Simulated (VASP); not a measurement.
# Na4HgP2 (P1) in VASP: single point with PBE

Aim: the single point of Na4HgP2 with PBE.

All numbers are computed with VASP 6.6.1; they aren't measurements. Logs are shortened: lines on timing, memory, paths and dates and some standing lists are left out, and cuts for length are marked.

## 1. The cell of the first run

The typed cell holds 7 atoms: a = 4.973 Å, b = 4.904 Å, c = 9.026 Å, α = 106.56°, β = 89.40°, γ = 121.21°.

## 2. Single point, PBE

Input file INCAR:

```
PREC = Accurate
ENCUT = 400
EDIFF = 1E-6
ISMEAR = -1
SIGMA = 0.1
LREAL = F
LASPH = T
NELM = 120
ALGO = Normal
ISIF = 2
LWAVE = F
LCHARG = F
GGA = PE
NBANDS = 34
GGA_COMPAT = F
```

Input file KPOINTS:

```
Automatic mesh
0
Gamma
  4 5 2
  0.5 0 0.5
```

Input file POSCAR:

```
Na4HgP2
1.0
    4.9727260000     -0.0318760000      0.0167340000
   -2.5139680000      4.2102800000     -0.0470690000
    0.0467480000     -2.8719170000      8.5564090000
Na Hg P
4 1 2
Direct
    0.1760950000      0.4004190000      0.6036640000
    0.7737730000      0.5826980000      0.3809710000
    0.9018330000      0.8113860000      0.7159700000
    0.4160230000      0.8042330000      0.2129940000
    0.0187260000      0.0164230000      0.9972550000
    0.0957650000      0.1911670000      0.2941040000
    0.6021310000      0.2116660000      0.7983180000
```

Potentials or basis: VASP PAW PBE potentials, release 64 (Na_pv, Hg, P).

On the command line:

```sh
$ cat potpaw_PBE.64/Na_pv/POTCAR potpaw_PBE.64/Hg/POTCAR potpaw_PBE.64/P/POTCAR > POTCAR
$ mpirun -np 1 vasp_std > vasp.out
```

OUTCAR:

```text
PREC = Accurate
   ENCUT = 400
   EDIFF = 1E-6
   ISMEAR = -1
   LREAL = F
   LASPH = T
   NELM = 120
   ISIF = 2
   GGA = PE

 ion  position               nearest neighbor table
   1  0.176  0.400  0.604-   6 2.64
   2  0.774  0.583  0.381-   6 2.86
   3  0.902  0.811  0.716-   5 2.40   7 2.85
   4  0.416  0.804  0.213-   6 2.86   5 3.24
   5  0.019  0.016  0.997-   3 2.40   6 2.54   4 3.24   7 3.25   7 3.26   7 3.40
   6  0.096  0.191  0.294-   5 2.54   1 2.64   2 2.86   4 2.86
   7  0.602  0.212  0.798-   3 2.85   5 3.25   5 3.26   5 3.40

  LATTYP: Found a triclinic cell.
 ALAT       =     4.9728563198
 B/A-ratio  =     0.9861431575
 C/A-ratio  =     2.0630980752
 COS(alpha) =     0.0004855556
 COS(beta)  =     0.4755506872
 COS(gamma) =     0.5181637887

  Lattice vectors:

 A1 = (   4.9727260000,  -0.0318760000,   0.0167340000)
 A2 = (   2.5139680000,  -4.2102800000,   0.0470690000)
 A3 = (   4.9259780000,   2.8400410000,  -8.5396750000)

Analysis of symmetry for initial positions (statically):
=====================================================================
 Subroutine PRICEL returns:
 Original cell was already a primitive cell.

 Routine SETGRP: Setting up the symmetry group for a
 triclinic supercell.

 Subroutine GETGRP returns: Found  1 space group operations
 (whereof  1 operations were pure point group operations)
 out of a pool of  2 trial point group operations.

The static configuration has the point symmetry C_1 .

Analysis of symmetry for dynamics (positions and initial velocities):
=====================================================================
 Subroutine PRICEL returns:
 Original cell was already a primitive cell.

 Routine SETGRP: Setting up the symmetry group for a
 triclinic supercell.

 Subroutine GETGRP returns: Found  1 space group operations
 (whereof  1 operations were pure point group operations)
 out of a pool of  2 trial point group operations.

The dynamic configuration has the point symmetry C_1 .

 Subroutine INISYM returns: Found  1 space group operations
 (whereof  1 operations are pure point group operations),
 and found     1 'primitive' translations

----------------------------------------------------------------------------------------

                                     Primitive cell

  volume of cell :     177.9016

  direct lattice vectors                    reciprocal lattice vectors
     4.972726000 -0.031876000  0.016734000     0.201739087  0.120900218  0.039477366
    -2.513968000  4.210280000 -0.047069000     0.001262976  0.239165378  0.080267794
     0.046748000 -2.871917000  8.556409000    -0.000387599  0.001079206  0.117235807

  length of vectors
     4.972856320  4.903948233  9.025642781     0.238482670  0.252278798  0.117241414

  position of ions in fractional coordinates (direct lattice)
     0.176095000  0.400419000  0.603664000
     0.773773000  0.582698000  0.380971000
     0.901833000  0.811386000  0.715970000
     0.416023000  0.804233000  0.212994000
     0.018726000  0.016423000  0.997255000
     0.095765000  0.191167000  0.294104000
     0.602131000  0.211666000  0.798318000

  ion indices of the primitive-cell ions
   primitive index   ion index
                 1           1
                 2           2
                 3           3
                 4           4
                 5           5
                 6           6
                 7           7

----------------------------------------------------------------------------------------

 KPOINTS: Automatic mesh

Automatic generation of k-mesh.
 Grid dimensions read from file:
 generate k-points for:    4    5    2

 Generating k-lattice:

  Cartesian coordinates                     Fractional coordinates (reciprocal lattice)
     0.050434772  0.030225054  0.009869342     0.250000000  0.000000000  0.000000000
     0.000252595  0.047833076  0.016053559    -0.000000000  0.200000000  0.000000000
    -0.000193799  0.000539603  0.058617903    -0.000000000  0.000000000  0.500000000

  Length of vectors
     0.059620668  0.050455760  0.058620707

  Shift w.r.t. Gamma in fractional coordinates (k-lattice)
     0.500000000  0.000000000  0.500000000

 Subroutine IBZKPT returns following result:
 ===========================================

 Found     20 irreducible k-points:

 Following reciprocal coordinates:
            Coordinates               Weight
  0.125000 -0.000000  0.250000      2.000000
  0.375000 -0.000000  0.250000      2.000000
 -0.375000 -0.000000  0.250000      2.000000
 -0.125000 -0.000000  0.250000      2.000000
  0.125000  0.200000  0.250000      2.000000
  0.375000  0.200000  0.250000      2.000000
[... 12 lines left out ...]
 -0.375000 -0.200000  0.250000      2.000000
 -0.125000 -0.200000  0.250000      2.000000
   k-points           NKPTS =     20   k-points in BZ     NKDIM =     20   number of bands    NBANDS=     34
   number of dos      NEDOS =    301   number of ions     NIONS =      7
   total plane-waves  NPLWV =  61440
   dimension x,y,z NGX =    32 NGY =   32 NGZ =   60
   dimension x,y,z NGXF=    64 NGYF=   64 NGZF=  120
   ions per type =               4   1   2
   NGX,Y,Z   is equivalent  to a cutoff of  10.70, 10.85, 11.05 a.u.
   NGXF,Y,Z  is equivalent  to a cutoff of  21.40, 21.70, 22.10 a.u.
 SYSTEM =  unknown system
   PREC   = accura    normal or accurate (medium, high low for compatibility)
   ISTART =      0    job   : 0-new  1-cont  2-samecut
   ICHARG =      2    charge: 1-file 2-atom 10-const
   ISPIN  =      1    spin polarized calculation?
   LNONCOLLINEAR =      F non collinear calculations
   LSORBIT =      F    spin-orbit coupling
   LASPH  =      T    aspherical Exc in radial PAW
   ENCUT  =  400.0 eV  29.40 Ry    5.42 a.u.   8.11  8.00 14.72*2*pi/ulx,y,z
   NELM   =    120;   NELMIN=  2; NELMDL= -5     # of ELM steps
   EDIFF  = 0.1E-05   stopping-criterion for ELM
   LREAL  =      F    real-space projection
   EDIFFG = 0.1E-04   stopping-criterion for IOM
   NSW    =      0    number of steps for IOM
   IBRION =     -1    ionic relax: 0-MD 1-quasi-New 2-CG
   NFREE  =      0    steps in history (QN), initial steepest desc. (CG)
   ISIF   =      2    stress and relaxation
   ISYM   =      2    0-nonsym 1-usesym 2-fastsym
   POTIM  = 0.5000    time-step for ionic-motion
   TEBEG  =    0.0;   TEEND  =   0.0 temperature during run
   PSTRESS=    0.0 pullay stress
   NELECT =      50.0000    total number of electrons
   NUPDOWN=      -1.0000    fix difference up-down
   EMIN   =  10.00;   EMAX   =-10.00  energy-range for DOS
   EFERMI =   0.00;   METHOD = LEGACY
   ISMEAR =    -1;   SIGMA  =   0.10  broadening in eV -4-tet -1-fermi 0-gaus
   EFERMI_NEDOS =   21; number of points for ismear=-14 and -15
   IALGO  =     38    algorithm
   IMIX   =      4    mixing-type and parameters
     AMIX     =   0.40;   BMIX     =  1.00
     AMIX_MAG =   1.60;   BMIX_MAG =  1.00
  volume/ion in A,a.u.               =      25.41       171.51
  Fermi-wavevector in a.u.,A,eV,Ry     =   1.072354  2.026456 15.645930  1.149943
  Thomas-Fermi vector in A             =   2.208122
   LORBIT       =      0    0 simple, 1 ext, 2 COOP (PROOUT), +10 PAW based schemes
   GGA     = PE    functional components
   LHFCALC =     F    Hartree Fock is set to
   AEXX    =    0.0000 exact exchange contribution
   IVDW    =     0    specifies the selected vdW correction
   LEPSILON=     F    determine dielectric tensor
   LRPA    =     F    only Hartree local field effects (RPA)
 non-spin polarized calculation
  energy-cutoff  :      400.00
  volume of cell :      177.90
 maximum number of plane-waves:      3243
   NGX = 17   NGY = 15   NGZ = 29

 number of electron      49.9999995 magnetization

 Free energy of the ion-electron system (eV)
  ---------------------------------------------------
  ext. energy  EPLUGINS =         0.00000000
  ---------------------------------------------------
  free energy    TOTEN  =       -16.01080547 eV

  energy without entropy =      -15.99761954  energy(sigma->0) =      -16.00421250

 E-fermi :   1.5895     XC(G=0):  -8.1019

 val. band max:        1.2864478113   @ k =  -0.1250  -0.0000   0.2500
 cond. band min:       1.8870886837   @ k =  -0.1250  -0.0000   0.2500
 fundamental gap:      0.6006408724
 Fermi energy:         1.5894537530

 k-point     1 :       0.1250   -0.0000    0.2500
  band No.  band energies     occupation
      1     -23.0208      2.00000
      2     -22.9331      2.00000
      3     -22.8989      2.00000
      4     -22.8516      2.00000
      5     -22.7884      2.00000
      6     -22.7848      2.00000
[... 26 lines left out ...]
     33       6.5537      0.00000
     34       6.9377      0.00000

 k-point     2 :       0.3750   -0.0000    0.2500
  band No.  band energies     occupation
      1     -23.0242      2.00000
      2     -22.9368      2.00000
      3     -22.8913      2.00000
      4     -22.8568      2.00000
      5     -22.7906      2.00000
      6     -22.7816      2.00000
[... 26 lines left out ...]
     33       6.9720      0.00000
     34       7.9910      0.00000

 k-point     3 :      -0.3750   -0.0000    0.2500
  band No.  band energies     occupation
      1     -23.0242      2.00000
      2     -22.9368      2.00000
      3     -22.8912      2.00000
      4     -22.8568      2.00000
      5     -22.7906      2.00000
      6     -22.7816      2.00000
[... 26 lines left out ...]
     33       7.1906      0.00000
     34       7.5724      0.00000

 k-point     4 :      -0.1250   -0.0000    0.2500
  band No.  band energies     occupation
      1     -23.0208      2.00000
      2     -22.9330      2.00000
      3     -22.8989      2.00000
      4     -22.8515      2.00000
      5     -22.7884      2.00000
      6     -22.7848      2.00000
[... 26 lines left out ...]
     33       6.5554      0.00000
     34       7.3604      0.00000

 k-point     5 :       0.1250    0.2000    0.2500
  band No.  band energies     occupation
      1     -23.0237      2.00000
      2     -22.9322      2.00000
      3     -22.8970      2.00000
      4     -22.8558      2.00000
      5     -22.7893      2.00000
      6     -22.7823      2.00000
[... 473 lines left out ...]
 k-point    18 :       0.3750   -0.2000    0.2500
  band No.  band energies     occupation
      1     -23.0248      2.00000
      2     -22.9304      2.00000
      3     -22.8960      2.00000
      4     -22.8572      2.00000
      5     -22.7921      2.00000
      6     -22.7803      2.00000
[... 26 lines left out ...]
     33       7.0787      0.00000
     34       7.2623      0.00000

 k-point    19 :      -0.3750   -0.2000    0.2500
  band No.  band energies     occupation
      1     -23.0259      2.00000
      2     -22.9357      2.00000
      3     -22.8883      2.00000
      4     -22.8609      2.00000
      5     -22.7931      2.00000
      6     -22.7784      2.00000
[... 26 lines left out ...]
     33       7.0130      0.00000
     34       8.0851      0.00000

 k-point    20 :      -0.1250   -0.2000    0.2500
  band No.  band energies     occupation
      1     -23.0238      2.00000
      2     -22.9322      2.00000
      3     -22.8970      2.00000
      4     -22.8558      2.00000
      5     -22.7892      2.00000
      6     -22.7823      2.00000
[... 26 lines left out ...]
     33       6.6927      0.00000
     34       7.3305      0.00000

------------------------ aborting loop because EDIFF is reached ----------------------------------------

  FORCE on cell =-STRESS in cart. coord.  units (eV):
  Direction    XX          YY          ZZ          XY          YZ          ZX
  --------------------------------------------------------------------------------------
  -------------------------------------------------------------------------------------
  Total       -2.0676570     -0.3938206      5.3703603     -0.1759501      0.3766656      0.5930018
  in kB      -18.6212708     -3.5467389     48.3653385     -1.5846021      3.3922412      5.3405605
  external PRESSURE =       8.7324429 kB  Pullay stress =       0.0000000 kB

 VOLUME and BASIS-vectors are now :
 -----------------------------------------------------------------------------
  energy-cutoff  :      400.00
  volume of cell :      177.90
      direct lattice vectors                 reciprocal lattice vectors
     4.972726000 -0.031876000  0.016734000     0.201739087  0.120900218  0.039477366
    -2.513968000  4.210280000 -0.047069000     0.001262976  0.239165378  0.080267794
     0.046748000 -2.871917000  8.556409000    -0.000387599  0.001079206  0.117235807

 POSITION                                       TOTAL-FORCE (eV/Angst)
 -----------------------------------------------------------------------------------
     -0.10275     -0.05341      5.14930         0.086666      0.101250      0.668643
      2.40069      1.33454      3.24526         0.188249     -0.001097     -0.683445
      2.47824      1.33121      6.10303        -0.181090      0.023046     -1.506895
      0.05691      2.76108      1.79157        -0.193027      0.028419     -0.199029
      0.09845     -2.79549      8.53246         0.221448     -0.093319      1.874326
      0.00937     -0.04283      2.50908        -0.027038      0.047156     -0.182210
      2.49943     -1.42072      6.83085        -0.095208     -0.105456      0.028609
 -----------------------------------------------------------------------------------
    total drift:                                0.000267      0.000258      0.000940

  FREE ENERGIE OF THE ION-ELECTRON SYSTEM (eV)
  ---------------------------------------------------
  free  energy   TOTEN  =       -16.0108054697 eV

  energy  without entropy=      -15.9976195399  energy(sigma->0) =      -16.00421250
```

Wall time 95 s (1 thread of Intel Xeon (Emerald Rapids), shared host); peak memory 0.27 GiB.

Results:

```yaml
Free_energy: -16.0108 eV
Pressure: 0.9 GPa
Largest_force: 1.890 eV/Å
Band_gap_on_the_k_mesh: 0.60 eV
```

Forces in eV/Å, atoms in the order of the input:
```
Na   0.087  0.101  0.669
Na   0.188 -0.001 -0.683
Na  -0.181  0.023 -1.507
Na  -0.193  0.028 -0.199
Hg   0.221 -0.093  1.874
P   -0.027  0.047 -0.182
P   -0.095 -0.105  0.029
```

Caveat: the stress differs along the axes, from -2 to 5 GPa; spin-orbit coupling is left out, which moves the levels of the heavy elements; a shifted mesh leaves out Γ, where band edges can lie; forces of over 1 eV/Å act on the atoms, so gaps and moduli don't describe the material at rest. A k mesh can miss the band edges.
